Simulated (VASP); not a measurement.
# Nd2H3 (P6_3/mmc) in VASP: relaxation of cell and atoms with PBE

Aim: the relaxation of cell and atoms of Nd2H3 with PBE.

All numbers are computed with VASP 6.6.1; they aren't measurements. Logs are shortened: lines on timing, memory, paths and dates and some standing lists are left out, and cuts for length are marked.

### 1 The cell of the first run

Symmetry: P6_3/mmc, No. 194, hexagonal system. Conventional cell: a = 3.732 Å, b = 3.732 Å, c = 12.712 Å, α = 90.00°, β = 90.00°, γ = 120.00°. Nd (site symmetry 3m) has 7 H at 2.24 to 2.69 Å within 3.0 Å. Within 3.3 Å of H (site symmetry -6m2) lie 2 H at 2.50 Å and 6 Nd at 2.69 Å. Within 3.0 Å of H (site symmetry 3m) lie 4 Nd at 2.24 to 2.33 Å and 4 H at 2.50 to 2.54 Å.

The cell was generated, and may not be a known phase.

### 2 Relaxation of cell and atoms, PBE

Contents of INCAR:

```
SYSTEM = Nd2H3
PREC = Accurate
ENCUT = 500
EDIFF = 1E-7
ISMEAR = 0
SIGMA = 0.1
LREAL = .False.
LASPH = .True.
NELM = 200
ALGO = Normal
ISIF = 3
LWAVE = .False.
LCHARG = .False.
GGA = PE
IBRION = 2
NSW = 100
EDIFFG = -0.01
GGA_COMPAT = .False.
NELMIN = 4
LMAXMIX = 6
```

Contents of KPOINTS:

```
regular mesh
0
Gamma
  12 12 4
  0 0 0
```

Contents of POSCAR:

```
Nd2H3
1.0
    3.7317914491      0.0000000000      0.0000000000
   -1.8658957245      3.2318261965      0.0000000000
    0.0000000000      0.0000000000     12.7122492668
Nd H
4 6
Direct
    0.3333333333      0.6666666667      0.3768564455
    0.6666666667      0.3333333333      0.8768564455
    0.6666666667      0.3333333333      0.6231435545
    0.3333333333      0.6666666667      0.1231435545
    0.6666666667      0.3333333333      0.2500000000
    0.3333333333      0.6666666667      0.7500000000
    0.3333333333      0.6666666667      0.5532645730
    0.6666666667      0.3333333333      0.0532645730
    0.3333333333      0.6666666667      0.9467354270
    0.6666666667      0.3333333333      0.4467354270
```

Potentials or basis: VASP PAW PBE potentials, release 64 (Nd_3, H), 4f in core.

The run is started by

```
$ cat potpaw_PBE.64/Nd_3/POTCAR potpaw_PBE.64/H/POTCAR > POTCAR
$ mpirun -np 1 vasp_std > vasp.out
```

OUTCAR:

```text
SYSTEM = Nd2H3
   PREC = Accurate
   ENCUT = 500
   EDIFF = 1E-7
   ISMEAR = 0
   LREAL = .False.
   LASPH = .True.
   NELM = 200
   ISIF = 3
   GGA = PE
   IBRION = 2
   NSW = 100
   EDIFFG = -0.01
   NELMIN = 4

 ion  position               nearest neighbor table
   1  0.333  0.667  0.377-   7 2.24  10 2.33  10 2.33  10 2.33   4 3.23   3 3.80   3 3.80   3 3.80

   2  0.667  0.333  0.877-   8 2.24   9 2.33   9 2.33   9 2.33   3 3.23   4 3.80   4 3.80   4 3.80

   3  0.667  0.333  0.623-  10 2.24   7 2.33   7 2.33   7 2.33   2 3.23   1 3.80   1 3.80   1 3.80

   4  0.333  0.667  0.123-   9 2.24   8 2.33   8 2.33   8 2.33   1 3.23   2 3.80   2 3.80   2 3.80

   5  0.667  0.333  0.250-
   6  0.333  0.667  0.750-
   7  0.333  0.667  0.553-   1 2.24   3 2.33   3 2.33   3 2.33
   8  0.667  0.333  0.053-   2 2.24   4 2.33   4 2.33   4 2.33
   9  0.333  0.667  0.947-   4 2.24   2 2.33   2 2.33   2 2.33
  10  0.667  0.333  0.447-   3 2.24   1 2.33   1 2.33   1 2.33

  LATTYP: Found a hexagonal cell.
 ALAT       =     3.7317914491
 C/A-ratio  =     3.4064736575

  Lattice vectors:

 A1 = (   3.7317914491,   0.0000000000,   0.0000000000)
 A2 = (  -1.8658957245,   3.2318261965,   0.0000000000)
 A3 = (   0.0000000000,   0.0000000000,  12.7122492668)

Analysis of symmetry for initial positions (statically):
=====================================================================
 Subroutine PRICEL returns:
 Original cell was already a primitive cell.

 Routine SETGRP: Setting up the symmetry group for a
 hexagonal supercell.

 Subroutine GETGRP returns: Found 24 space group operations
 (whereof 12 operations were pure point group operations)
 out of a pool of 24 trial point group operations.

The static configuration has the point symmetry D_3d.
 The point group associated with its full space group is D_6h.

Analysis of symmetry for dynamics (positions and initial velocities):
=====================================================================
 Subroutine PRICEL returns:
 Original cell was already a primitive cell.

 Routine SETGRP: Setting up the symmetry group for a
 hexagonal supercell.

 Subroutine GETGRP returns: Found 24 space group operations
[... 116 lines left out ...]
   LSORBIT =      F    spin-orbit coupling
   LASPH  =      T    aspherical Exc in radial PAW
   ENCUT  =  500.0 eV  36.75 Ry    6.06 a.u.   6.80  6.80 23.18*2*pi/ulx,y,z
   NELM   =    200;   NELMIN=  4; NELMDL= -5     # of ELM steps
   EDIFF  = 0.1E-06   stopping-criterion for ELM
   LREAL  =      F    real-space projection
   EDIFFG = -.1E-01   stopping-criterion for IOM
   NSW    =    100    number of steps for IOM
   IBRION =      2    ionic relax: 0-MD 1-quasi-New 2-CG
   NFREE  =      1    steps in history (QN), initial steepest desc. (CG)
   ISIF   =      3    stress and relaxation
   ISYM   =      2    0-nonsym 1-usesym 2-fastsym
   POTIM  = 0.5000    time-step for ionic-motion
   TEBEG  =    0.0;   TEEND  =   0.0 temperature during run
   PSTRESS=    0.0 pullay stress
   NELECT =      50.0000    total number of electrons
   NUPDOWN=      -1.0000    fix difference up-down
   EMIN   =  10.00;   EMAX   =-10.00  energy-range for DOS
   EFERMI =   0.00;   METHOD = LEGACY
   ISMEAR =     0;   SIGMA  =   0.10  broadening in eV -4-tet -1-fermi 0-gaus
   EFERMI_NEDOS =   21; number of points for ismear=-14 and -15
   IALGO  =     38    algorithm
   IMIX   =      4    mixing-type and parameters
     AMIX     =   0.40;   BMIX     =  1.00
     AMIX_MAG =   1.60;   BMIX_MAG =  1.00
  volume/ion in A,a.u.               =      15.33       103.46
  Fermi-wavevector in a.u.,A,eV,Ry     =   1.126857  2.129451 17.276777  1.269807
  Thomas-Fermi vector in A             =   2.263541
   LORBIT       =      0    0 simple, 1 ext, 2 COOP (PROOUT), +10 PAW based schemes
   GGA     = PE    functional components
   LHFCALC =     F    Hartree Fock is set to
   AEXX    =    0.0000 exact exchange contribution
   IVDW    =     0    specifies the selected vdW correction
   LEPSILON=     F    determine dielectric tensor
   LRPA    =     F    only Hartree local field effects (RPA)
 conjugate gradient relaxation of ions
 non-spin polarized calculation
 Gauss-broadening in eV      SIGMA  =   0.10
  energy-cutoff  :      500.00
  volume of cell :      153.32
 maximum number of plane-waves:      3912
 NGX is ok and might be reduce to    28

--------------------------------------- Ionic step        1  -------------------------------------------

 number of electron      49.9999999 magnetization

 Free energy of the ion-electron system (eV)
  ---------------------------------------------------
  ext. energy  EPLUGINS =         0.00000000
  ---------------------------------------------------
  free energy    TOTEN  =       -42.48517305 eV

  energy without entropy =      -42.46257919  energy(sigma->0) =      -42.47387612

------------------------ aborting loop because EDIFF is reached ----------------------------------------

  FORCE on cell =-STRESS in cart. coord.  units (eV):
  Direction    XX          YY          ZZ          XY          YZ          ZX
  --------------------------------------------------------------------------------------
  -------------------------------------------------------------------------------------
  Total        0.0250042      0.0250042      0.7399703      0.0000000     -0.0000000     -0.0000000
  in kB        0.2612981      0.2612981      7.7328062      0.0000000     -0.0000000     -0.0000000
  external PRESSURE =       2.7518008 kB  Pullay stress =       0.0000000 kB
[... 75 lines left out ...]
--------------------------------------- Ionic step        3  -------------------------------------------

 number of electron      50.0000000 magnetization

 Free energy of the ion-electron system (eV)
  ---------------------------------------------------
  ext. energy  EPLUGINS =         0.00000000
  ---------------------------------------------------
  free energy    TOTEN  =       -42.49174330 eV

  energy without entropy =      -42.46634409  energy(sigma->0) =      -42.47904370

 E-fermi :   3.5025     XC(G=0):  -9.8467

 val. band max:        3.5013126377   @ k =   0.1667   0.1667   0.2500
 cond. band min:       3.5141304392   @ k =   0.5000   0.0000   0.2500
 fundamental gap:      0.0128178016
 Fermi energy:         3.5025474905

 k-point     1 :       0.0000    0.0000    0.0000
  band No.  band energies     occupation
      1     -34.7495      2.00000
      2     -34.7045      2.00000
      3     -34.6717      2.00000
      4     -34.6256      2.00000
      5     -16.6509      2.00000
      6     -16.2032      2.00000
[... 805 lines left out ...]
     30       5.2781      0.00000
     31       5.7152      0.00000

 [... further k-points ...]
[... 5 lines left out ...]
  --------------------------------------------------------------------------------------
  -------------------------------------------------------------------------------------
  Total        0.0058321      0.0058321     -0.0595952      0.0000000     -0.0000000     -0.0000000
  in kB        0.0604360      0.0604360     -0.6175602      0.0000000     -0.0000000     -0.0000000
  external PRESSURE =      -0.1655627 kB  Pullay stress =       0.0000000 kB
[... 25 lines left out ...]
  FREE ENERGIE OF THE ION-ELECTRON SYSTEM (eV)
  ---------------------------------------------------
  free  energy   TOTEN  =       -42.4917433031 eV

  energy  without entropy=      -42.4663440876  energy(sigma->0) =      -42.47904370

 reached required accuracy - stopping structural energy minimisation
```

CONTCAR:

```text
Nd2H3
   1.00000000000000
     3.7327890892582776    0.0000000000000154   -0.0000000000000000
    -1.8663945445791119    3.2326901782208592    0.0000000000000000
    -0.0000000000000000   -0.0000000000000000   12.8128218879383304
  Nd              H
     4     6
Direct
     0.3333333332999970    0.6666666667000030    0.3779774289513072
     0.6666666667000030    0.3333333332999970    0.8779774289513071
     0.6666666667000030    0.3333333332999970    0.6220225710486929
     0.3333333332999970    0.6666666667000030    0.1220225710486928
     0.6666666667000030    0.3333333332999970    0.2500000000000000
     0.3333333332999970    0.6666666667000030    0.7500000000000000
     0.3333333332999970    0.6666666667000030    0.5533538934972262
     0.6666666667000030    0.3333333332999970    0.0533538934972262
     0.3333333332999970    0.6666666667000030    0.9466461065027738
     0.6666666667000030    0.3333333332999970    0.4466461065027738

  0.00000000E+00  0.00000000E+00  0.00000000E+00
  0.00000000E+00  0.00000000E+00  0.00000000E+00
  0.00000000E+00  0.00000000E+00  0.00000000E+00
  0.00000000E+00  0.00000000E+00  0.00000000E+00
  0.00000000E+00  0.00000000E+00  0.00000000E+00
  0.00000000E+00  0.00000000E+00  0.00000000E+00
  0.00000000E+00  0.00000000E+00  0.00000000E+00
  0.00000000E+00  0.00000000E+00  0.00000000E+00
  0.00000000E+00  0.00000000E+00  0.00000000E+00
  0.00000000E+00  0.00000000E+00  0.00000000E+00
```

It took 4.5 min on 1 thread of Intel Xeon 6975P-C (Granite Rapids), shared host; peak memory 0.4 GiB.

What came out:

```
Free energy                           : -42.4917 eV
Relaxed volume                        : 15.46 Å³/atom
Relaxed cell                          : a = 3.733 Å, b = 3.733 Å, c = 12.813 Å, α = 90.00°, β = 90.00°, γ = 120.00°
Space group after relaxing (to 0.1 Å) : P6_3/mmc (No. 194)
Energy gained by relaxing             : 0.7 meV/atom
Ionic steps                           : 3
Pressure after relaxing               : 0.0 GPa
Largest force after relaxing          : 0.005 eV/Å
Band gap on the k mesh                : zero (bands 25 and 26 overlap by 1.59 eV)
```

Forces in eV/Å, atoms in the order of the input:
```
Nd   0.000  0.000  0.005
Nd   0.000  0.000  0.005
Nd   0.000  0.000 -0.005
Nd   0.000  0.000 -0.005
H    0.000  0.000  0.000
H    0.000  0.000  0.000
H    0.000  0.000  0.003
H    0.000  0.000  0.003
H    0.000  0.000 -0.003
H    0.000  0.000 -0.003
```

Step by step:
| step | energy change (eV) | largest force (eV/Å) | pressure (GPa) | volume (Å³) |
| --- | --- | --- | --- | --- |
| 1 | 0.0000 | 0.1335 | 0.28 | 153.32 |
| 2 | -0.0047 | 0.0737 | 0.14 | 153.90 |
| 3 | -0.0066 | 0.0050 | -0.02 | 154.61 |

Final structure:
```
Nd H
1.0
     3.73279    0.00000    0.00000
    -1.86639    3.23269    0.00000
     0.00000    0.00000   12.81282
Nd H
4 6
Direct
  0.33333 0.66667 0.37798
  0.66667 0.33333 0.87798
  0.66667 0.33333 0.62202
  0.33333 0.66667 0.12202
  0.66667 0.33333 0.25000
  0.33333 0.66667 0.75000
  0.33333 0.66667 0.55335
  0.66667 0.33333 0.05335
  0.33333 0.66667 0.94665
  0.66667 0.33333 0.44665
```

Levels at points of the mesh, in eV from the Fermi level:
| k point | band 23 | band 24 | band 25 | band 26 | band 27 | band 28 |
| --- | --- | --- | --- | --- | --- | --- |
| (0.00, 0.00, 0.00) | -0.40 | 0.37 | 0.95 | 0.95 | 1.05 | 1.05 |
| (0.50, 0.00, 0.00) | -1.21 | -0.77 | -0.06 | 0.51 | 0.57 | 0.83 |
| (0.00, 0.00, 0.50) | -0.19 | -0.19 | 1.04 | 1.04 | 1.04 | 1.04 |
| (0.50, 0.00, 0.50) | -0.95 | -0.95 | 0.17 | 0.17 | 0.85 | 0.85 |

Caveat: spin-orbit coupling is left out, which moves the levels of the heavy elements; the 4f electrons are frozen in the core, so they carry no moment and show no levels. Spin polarisation is off, so any magnetic state and its effect on volume and gap are missing.
